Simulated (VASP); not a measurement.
# BN (Cmm2) in VASP: a series of runs

BN is run at these levels: r2SCAN; tasks: single point.

Program: VASP 6.6.1. These are calculated values, not measurements. Logs are shortened: lines on timing, memory, paths and dates and some standing lists are left out, and cuts for length are marked.

### Step 1. The cell of the first run

The structure is orthorhombic, space group Cmm2 (No. 35). Conventional cell: a = 5.105 Å, b = 5.105 Å, c = 3.610 Å, α = 90.00°, β = 90.00°, γ = 90.00°. B (site symmetry m) has 4 N at 1.56 to 1.58 Å within 2.1 Å. B (site symmetry m) has 4 N at 1.55 to 1.56 Å within 2.1 Å. N (site symmetry mm2) has 4 B at 1.55 to 1.58 Å within 2.1 Å. Within 2.1 Å of N (site symmetry 2) lie 4 B at 1.56 Å. N (site symmetry mm2) has 4 B at 1.56 Å within 2.1 Å.

### Step 2. Single point, r2SCAN (atom 5 (N) moved +0.025 Å along Cartesian [0 1 0])

Contents of POSCAR:

```
BN
1.0
    3.6096275117      0.0000000000      0.0000000000
    0.0000000000     -3.6096275117      0.0000000000
    0.0000000000      0.0000000000     -3.6096275117
B N
4 4
Direct
    0.0000000000      0.0000000000      0.0000000000
    0.5000000000      0.5000000000      0.0000000000
    0.5000000000      0.0000000000      0.5000000000
    0.0000000000      0.5000000000      0.5000000000
    0.7500000000      0.7430740776      0.7500000000
    0.2500000000      0.2500000000      0.7500000000
    0.2500000000      0.7500000000      0.2500000000
    0.7500000000      0.2500000000      0.2500000000
```

Contents of INCAR.step1:

```
SYSTEM = BN
ALGO = Normal ; EDIFF = 1E-5
ENCUT = 1460 ; GGA = PE
GGA_COMPAT = .False. ; ISMEAR = 0
LASPH = .True. ; LCHARG = .False.
LREAL = .False. ; LWAVE = .True.
NBANDS = 26 ; NELM = 120
PREC = Accurate ; SIGMA = 0.05
```

Contents of INCAR.step2:

```
SYSTEM = BN
ALGO = Normal ; EDIFF = 1E-6
ENCUT = 1460 ; GGA_COMPAT = .False.
ISIF = 2 ; ISMEAR = 0
ISTART = 1 ; LASPH = .True.
LCHARG = .True. ; LELF = .True.
LMIXTAU = .True. ; LREAL = .False.
LVHAR = .True. ; LWAVE = .False.
METAGGA = R2SCAN ; NBANDS = 26
NELM = 120 ; PREC = Accurate
SIGMA = 0.05
```

Contents of KPOINTS:

```
k-points
0
Gamma
  6 6 6
  0 0 0
```

Potentials or basis: VASP PAW PBE potentials, release 64 (B_h, N_h).

Launch:

```console
cat potpaw_PBE.64/B_h/POTCAR potpaw_PBE.64/N_h/POTCAR > POTCAR
cp INCAR.step1 INCAR
mpirun -np 1 vasp_std > vasp.out
cp INCAR.step2 INCAR
mpirun -np 1 vasp_std > vasp.out
```

OUTCAR:

```text
SYSTEM = BN
   EDIFF = 1E-6
   ENCUT = 1460
   ISIF = 2
   ISMEAR = 0
   ISTART = 1
   LASPH = .True.
   LREAL = .False.
   METAGGA = R2SCAN
   NELM = 120
   PREC = Accurate

 ion  position               nearest neighbor table
   1  0.000  0.000  0.000-
   2  0.500  0.500  0.000-
   3  0.500  0.000  0.500-
   4  0.000  0.500  0.500-
   5  0.750  0.743  0.750-
   6  0.250  0.250  0.750-
   7  0.250  0.750  0.250-
   8  0.750  0.250  0.250-

  LATTYP: Found a simple cubic cell.
 ALAT       =     3.6096275117

  Lattice vectors:

 A1 = (   3.6096275117,   0.0000000000,   0.0000000000)
 A2 = (   0.0000000000,  -3.6096275117,   0.0000000000)
 A3 = (   0.0000000000,   0.0000000000,  -3.6096275117)

Analysis of symmetry for initial positions (statically):
=====================================================================
 Subroutine PRICEL returns:
 Original cell was already a primitive cell.

 Routine SETGRP: Setting up the symmetry group for a
 simple cubic supercell.

 Subroutine GETGRP returns: Found  4 space group operations
 (whereof  2 operations were pure point group operations)
 out of a pool of 48 trial point group operations.

The static configuration has the point symmetry C_1h.
 The point group associated with its full space group is C_2v.

Analysis of symmetry for dynamics (positions and initial velocities):
=====================================================================
 Subroutine PRICEL returns:
 Original cell was already a primitive cell.

 Routine SETGRP: Setting up the symmetry group for a
 simple cubic supercell.

 Subroutine GETGRP returns: Found  4 space group operations
 (whereof  2 operations were pure point group operations)
 out of a pool of 48 trial point group operations.

The dynamic configuration has the point symmetry C_1h.
 The point group associated with its full space group is C_2v.

 Subroutine INISYM returns: Found  4 space group operations
 (whereof  2 operations are pure point group operations),
 and found     1 'primitive' translations

----------------------------------------------------------------------------------------

                                     Primitive cell

  volume of cell :      47.0313

  direct lattice vectors                    reciprocal lattice vectors
     3.609627512  0.000000000  0.000000000     0.277036896  0.000000000  0.000000000
     0.000000000 -3.609627512  0.000000000     0.000000000 -0.277036896  0.000000000
     0.000000000  0.000000000 -3.609627512     0.000000000  0.000000000 -0.277036896

  length of vectors
     3.609627512  3.609627512  3.609627512     0.277036896  0.277036896  0.277036896

  position of ions in fractional coordinates (direct lattice)
     0.000000000  0.000000000  0.000000000
     0.500000000  0.500000000  0.000000000
     0.500000000  0.000000000  0.500000000
     0.000000000  0.500000000  0.500000000
     0.750000000  0.743074078  0.750000000
     0.250000000  0.250000000  0.750000000
     0.250000000  0.750000000  0.250000000
     0.750000000  0.250000000  0.250000000

  ion indices of the primitive-cell ions
   primitive index   ion index
                 1           1
                 2           2
                 3           3
                 4           4
                 5           5
                 6           6
                 7           7
                 8           8

----------------------------------------------------------------------------------------

 KPOINTS: k-points

Automatic generation of k-mesh.
 Grid dimensions read from file:
 generate k-points for:    6    6    6

 Generating k-lattice:

  Cartesian coordinates                     Fractional coordinates (reciprocal lattice)
     0.046172816  0.000000000  0.000000000     0.166666667  0.000000000  0.000000000
     0.000000000 -0.046172816  0.000000000     0.000000000  0.166666667  0.000000000
     0.000000000  0.000000000 -0.046172816     0.000000000  0.000000000  0.166666667

  Length of vectors
     0.046172816  0.046172816  0.046172816

  Shift w.r.t. Gamma in fractional coordinates (k-lattice)
     0.000000000  0.000000000  0.000000000

 Subroutine IBZKPT returns following result:
 ===========================================

 Found     52 irreducible k-points:

 Following reciprocal coordinates:
            Coordinates               Weight
  0.000000  0.000000  0.000000      1.000000
  0.166667  0.000000  0.000000      4.000000
  0.000000  0.166667  0.000000      2.000000
  0.333333  0.000000  0.000000      4.000000
  0.000000  0.333333  0.000000      2.000000
  0.500000  0.000000  0.000000      2.000000
[... 16 lines left out ...]
  0.333333  0.000000  0.500000      4.000000
  0.500000  0.500000  0.000000      2.000000
 [... further k-points ...]
   k-points           NKPTS =     52   k-points in BZ     NKDIM =     52   number of bands    NBANDS=     26
   number of dos      NEDOS =    301   number of ions     NIONS =      8
   total plane-waves  NPLWV = 110592
   dimension x,y,z NGX =    48 NGY =   48 NGZ =   48
   dimension x,y,z NGXF=    96 NGYF=   96 NGZF=   96
   ions per type =               4   4
   NGX,Y,Z   is equivalent  to a cutoff of  22.11, 22.11, 22.11 a.u.
   NGXF,Y,Z  is equivalent  to a cutoff of  44.21, 44.21, 44.21 a.u.
 SYSTEM =  BN
   PREC   = accura    normal or accurate (medium, high low for compatibility)
   ISTART =      1    job   : 0-new  1-cont  2-samecut
   ICHARG =      0    charge: 1-file 2-atom 10-const
   ISPIN  =      1    spin polarized calculation?
   LNONCOLLINEAR =      F non collinear calculations
   LSORBIT =      F    spin-orbit coupling
   LASPH  =      T    aspherical Exc in radial PAW
   ENCUT  = 1460.0 eV 107.31 Ry   10.36 a.u.  11.25 11.25 11.25*2*pi/ulx,y,z
   NELM   =    120;   NELMIN=  2; NELMDL=  0     # of ELM steps
   EDIFF  = 0.1E-05   stopping-criterion for ELM
   LREAL  =      F    real-space projection
   EDIFFG = 0.1E-04   stopping-criterion for IOM
   NSW    =      0    number of steps for IOM
   IBRION =     -1    ionic relax: 0-MD 1-quasi-New 2-CG
   NFREE  =      0    steps in history (QN), initial steepest desc. (CG)
   ISIF   =      2    stress and relaxation
   ISYM   =      2    0-nonsym 1-usesym 2-fastsym
   POTIM  = 0.5000    time-step for ionic-motion
   TEBEG  =    0.0;   TEEND  =   0.0 temperature during run
   PSTRESS=    0.0 pullay stress
   NELECT =      32.0000    total number of electrons
   NUPDOWN=      -1.0000    fix difference up-down
   EMIN   =  10.00;   EMAX   =-10.00  energy-range for DOS
   EFERMI =   0.00;   METHOD = LEGACY
   ISMEAR =     0;   SIGMA  =   0.05  broadening in eV -4-tet -1-fermi 0-gaus
   EFERMI_NEDOS =   21; number of points for ismear=-14 and -15
   IALGO  =     38    algorithm
   IMIX   =      4    mixing-type and parameters
     AMIX     =   0.40;   BMIX     =  1.00
     AMIX_MAG =   1.60;   BMIX_MAG =  1.00
  volume/ion in A,a.u.               =       5.88        39.67
  Fermi-wavevector in a.u.,A,eV,Ry     =   1.439889  2.720996 28.208703  2.073281
  Thomas-Fermi vector in A             =   2.558695
   LORBIT       =      0    0 simple, 1 ext, 2 COOP (PROOUT), +10 PAW based schemes
   METAGGA = R2SCAN    functional components
   LHFCALC =     F    Hartree Fock is set to
   AEXX    =    0.0000 exact exchange contribution
   IVDW    =     0    specifies the selected vdW correction
   LEPSILON=     F    determine dielectric tensor
   LRPA    =     F    only Hartree local field effects (RPA)
 non-spin polarized calculation
 Gauss-broadening in eV      SIGMA  =   0.05
  energy-cutoff  :     1460.00
  volume of cell :       47.03
 maximum number of plane-waves:      6031
 NGX is ok and might be reduce to    48

 number of electron      31.9999999 magnetization

 Free energy of the ion-electron system (eV)
  ---------------------------------------------------
  ext. energy  EPLUGINS =         0.00000000
  ---------------------------------------------------
  free energy    TOTEN  =       -76.80438704 eV

  energy without entropy =      -76.80438704  energy(sigma->0) =      -76.80438704

 E-fermi :   9.2780     XC(G=0): -13.7803

 val. band max:        9.0439194929   @ k =   0.0000   0.0000   0.0000
 cond. band min:      13.9814012462   @ k =   0.0000   0.0000   0.0000
 fundamental gap:      4.9374817533
 Fermi energy:         9.2780218261

 k-point     1 :       0.0000    0.0000    0.0000
  band No.  band energies     occupation
      1     -12.3495      2.00000
      2      -6.6100      2.00000
      3      -6.6079      2.00000
      4      -6.6068      2.00000
      5      -0.3808      2.00000
      6      -0.3551      2.00000
[... 18 lines left out ...]
     25      18.9018      0.00000
     26      20.1216      0.00000

 k-point     2 :       0.1667    0.0000    0.0000
  band No.  band energies     occupation
      1     -12.1156      2.00000
      2      -7.3825      2.00000
      3      -6.5391      2.00000
      4      -6.5372      2.00000
      5      -0.1625      2.00000
      6      -0.1594      2.00000
[... 18 lines left out ...]
     25      19.6590      0.00000
     26      20.7720      0.00000

 k-point     3 :       0.0000    0.1667    0.0000
  band No.  band energies     occupation
      1     -12.1157      2.00000
      2      -7.3820      2.00000
      3      -6.5386      2.00000
      4      -6.5382      2.00000
      5      -0.1854      2.00000
      6      -0.1375      2.00000
[... 18 lines left out ...]
     25      19.7222      0.00000
     26      20.7698      0.00000

 k-point     4 :       0.3333    0.0000    0.0000
  band No.  band energies     occupation
      1     -11.4243      2.00000
      2      -8.8780      2.00000
      3      -6.3914      2.00000
      4      -6.3901      2.00000
      5       0.3969      2.00000
      6       0.3995      2.00000
[... 18 lines left out ...]
     25      21.7889      0.00000
     26      21.8299      0.00000

 k-point     5 :       0.0000    0.3333    0.0000
  band No.  band energies     occupation
      1     -11.4246      2.00000
      2      -8.8771      2.00000
      3      -6.3913      2.00000
      4      -6.3908      2.00000
      5       0.3682      2.00000
      6       0.4270      2.00000
[... 18 lines left out ...]
     25      21.7355      0.00000
     26      21.8575      0.00000

 k-point     6 :       0.5000    0.0000    0.0000
  band No.  band energies     occupation
      1     -10.3138      2.00000
      2     -10.3130      2.00000
      3      -6.3128      2.00000
      4      -6.3122      2.00000
      5       0.9980      2.00000
      6       1.0021      2.00000
[... 427 lines left out ...]
 k-point    21 :       0.5000    0.3333    0.0000
  band No.  band energies     occupation
      1      -9.5004      2.00000
      2      -9.4986      2.00000
      3      -7.5132      2.00000
      4      -7.5114      2.00000
      5       0.3986      2.00000
      6       0.3991      2.00000
[... 18 lines left out ...]
     25      22.8483      0.00000
     26      22.8513      0.00000

 k-point    22 :       0.0000    0.5000    0.3333
  band No.  band energies     occupation
      1      -9.5352      2.00000
      2      -9.4627      2.00000
      3      -7.5356      2.00000
      4      -7.4901      2.00000
      5       0.3781      2.00000
      6       0.4204      2.00000
[... 18 lines left out ...]
     25      22.7890      0.00000
     26      22.9274      0.00000

 k-point    23 :       0.3333    0.0000    0.5000
  band No.  band energies     occupation
      1      -9.5002      2.00000
      2      -9.4978      2.00000
      3      -7.5142      2.00000
      4      -7.5124      2.00000
      5       0.3787      2.00000
      6       0.4211      2.00000
[... 18 lines left out ...]
     25      22.8168      0.00000
     26      22.8570      0.00000

 k-point    24 :       0.5000    0.5000    0.0000
  band No.  band energies     occupation
      1      -8.6353      2.00000
      2      -8.5785      2.00000
      3      -8.5714      2.00000
      4      -8.5145      2.00000
      5       1.0069      2.00000
      6       1.0633      2.00000
[... 18 lines left out ...]
     25      22.7884      0.00000
     26      22.7939      0.00000

 [... further k-points ...]
[... 5 lines left out ...]
  --------------------------------------------------------------------------------------
  -------------------------------------------------------------------------------------
  Total       -0.1126807     -0.1289716     -0.1126807      0.0000000      0.0000000      0.0206119
  in kB       -3.8386024     -4.3935700     -3.8386024      0.0000000      0.0000000      0.7021672
  external PRESSURE =      -4.0235916 kB  Pullay stress =       0.0000000 kB

 VOLUME and BASIS-vectors are now :
 -----------------------------------------------------------------------------
  energy-cutoff  :     1460.00
  volume of cell :       47.03
      direct lattice vectors                 reciprocal lattice vectors
     3.609627512  0.000000000  0.000000000     0.277036896  0.000000000  0.000000000
     0.000000000 -3.609627512  0.000000000     0.000000000 -0.277036896  0.000000000
     0.000000000  0.000000000 -3.609627512     0.000000000  0.000000000 -0.277036896

 POSITION                                       TOTAL-FORCE (eV/Angst)
 -----------------------------------------------------------------------------------
      0.00000      0.00000      0.00000        -0.036532      0.147959      0.036532
      1.80481     -1.80481      0.00000        -0.045816      0.158154     -0.045816
      1.80481      0.00000     -1.80481         0.036532      0.147959     -0.036532
      0.00000     -1.80481     -1.80481         0.045816      0.158154      0.045816
      2.70722     -2.68222     -2.70722        -0.000000     -0.919742      0.000000
      0.90241     -0.90241     -2.70722         0.000000      0.185232      0.000000
      0.90241     -2.70722     -0.90241         0.000000     -0.062948      0.000000
      2.70722     -0.90241     -0.90241         0.000000      0.185232      0.000000
 -----------------------------------------------------------------------------------
    total drift:                               -0.000000     -0.000000      0.000000

  FREE ENERGIE OF THE ION-ELECTRON SYSTEM (eV)
  ---------------------------------------------------
  free  energy   TOTEN  =       -76.8043870425 eV

  energy  without entropy=      -76.8043870425  energy(sigma->0) =      -76.80438704
```

Run time: 15 min. Hardware: 1 thread of Intel Xeon Platinum 8488C (Sapphire Rapids), shared host; peak memory 0.49 GiB.

What came out:

* Free energy: -76.8044 eV
* Pressure: -0.4 GPa
* Largest force: 0.920 eV/Å
* Band gap on the k mesh: 4.94 eV

Forces in eV/Å, atoms in the order of the input:
```
B   -0.037  0.148  0.037
B   -0.046  0.158 -0.046
B    0.037  0.148 -0.037
B    0.046  0.158  0.046
N    0.000 -0.920  0.000
N    0.000  0.185  0.000
N    0.000 -0.063  0.000
N    0.000  0.185  0.000
```

Caveat: the cell differs from its parent crystal (atom 5 (N) moved +0.025 Å along Cartesian [0 1 0]); the PAW data sets were made with another functional, which shifts forces and pressure a little. A k mesh can miss the band edges.

### Step 3. Single point, r2SCAN (atom 5 (N) moved +0.062 Å along Cartesian [0 1 0])

POSCAR: that of step 2 with these lines changed.

```diff
@@ -12,3 +12,3 @@
     0.0000000000      0.5000000000      0.5000000000
-    0.7500000000      0.7430740776      0.7500000000
+    0.7500000000      0.7326851940      0.7500000000
     0.2500000000      0.2500000000      0.7500000000
```

Contents of INCAR.step1:

```
PREC = Accurate
ENCUT = 1460
ISMEAR = 0
SIGMA = 0.05
LREAL = F
LASPH = T
NELM = 120
NBANDS = 26
GGA = PE
ALGO = Normal
EDIFF = 1E-5
LWAVE = T
LCHARG = F
GGA_COMPAT = F
```

Contents of INCAR.step2:

```
PREC = Accurate
ENCUT = 1460
EDIFF = 1E-6
ISMEAR = 0
SIGMA = 0.05
LREAL = F
LASPH = T
NELM = 120
ALGO = Normal
ISIF = 2
LWAVE = F
LCHARG = F
METAGGA = R2SCAN
LMIXTAU = T
NBANDS = 26
ISTART = 1
GGA_COMPAT = F
```

Contents of KPOINTS:

```
regular mesh
0
Gamma
  6 6 6
```

Potentials or basis: VASP PAW PBE potentials, release 64 (B_h, N_h).

Launch:

```console
cat potpaw_PBE.64/B_h/POTCAR potpaw_PBE.64/N_h/POTCAR > POTCAR
cp INCAR.step1 INCAR
mpirun -np 1 vasp_std > vasp.out
cp INCAR.step2 INCAR
mpirun -np 1 vasp_std > vasp.out
```

Wall time 13 min (1 thread of Intel Xeon Platinum 8488C (Sapphire Rapids), shared host); peak memory 0.49 GiB.

Results (log left out):

| Quantity | Value |
| --- | --- |
| Free energy | -76.7441 eV |
| Pressure | -0.1 GPa |
| Largest force | 2.293 eV/Å |
| Band gap on the k mesh | 4.84 eV |

Forces in eV/Å, atoms in the order of the input:
```
B   -0.075  0.349  0.075
B   -0.133  0.413 -0.133
B    0.075  0.349 -0.075
B    0.133  0.413  0.133
N    0.000 -2.293  0.000
N    0.000  0.463  0.000
N    0.000 -0.157  0.000
N    0.000  0.463  0.000
```

Stress tensor (GPa, compression positive):
```
 0.03  0.00  0.19
 0.00 -0.32  0.00
 0.19  0.00  0.03
```

Levels at points of the mesh, in eV from the valence-band top:
```
           k point  band 12  band 13  band 14  band 15  band 16  band 17  band 18  band 19  band 20  band 21
(0.00, 0.00, 0.00)    -5.25    -5.13    -0.29    -0.15     0.00     4.84     4.85     4.87     9.24     9.42
(0.50, 0.00, 0.00)    -4.35    -3.28    -3.27    -3.25    -3.23     7.28     7.29    10.17    10.19    12.04
(0.00, 0.50, 0.00)    -4.34    -3.51    -3.33    -3.22    -3.04     7.28     7.33    10.18    10.22    12.13
(0.50, 0.50, 0.00)    -5.81    -2.44    -2.32    -2.30    -2.18    10.10    10.16    10.43    10.47    12.72
(0.50, 0.00, 0.50)    -5.91    -2.55    -2.32    -2.32    -2.10    10.19    10.29    10.33    10.45    12.62
(0.50, 0.50, 0.50)    -2.17    -2.17    -2.16    -2.06    -1.86    10.54    10.60    10.68    10.70    11.04
```

Caveat: the cell differs from its parent crystal (atom 5 (N) moved +0.062 Å along Cartesian [0 1 0]); the PAW data sets were made with another functional, which shifts forces and pressure a little.
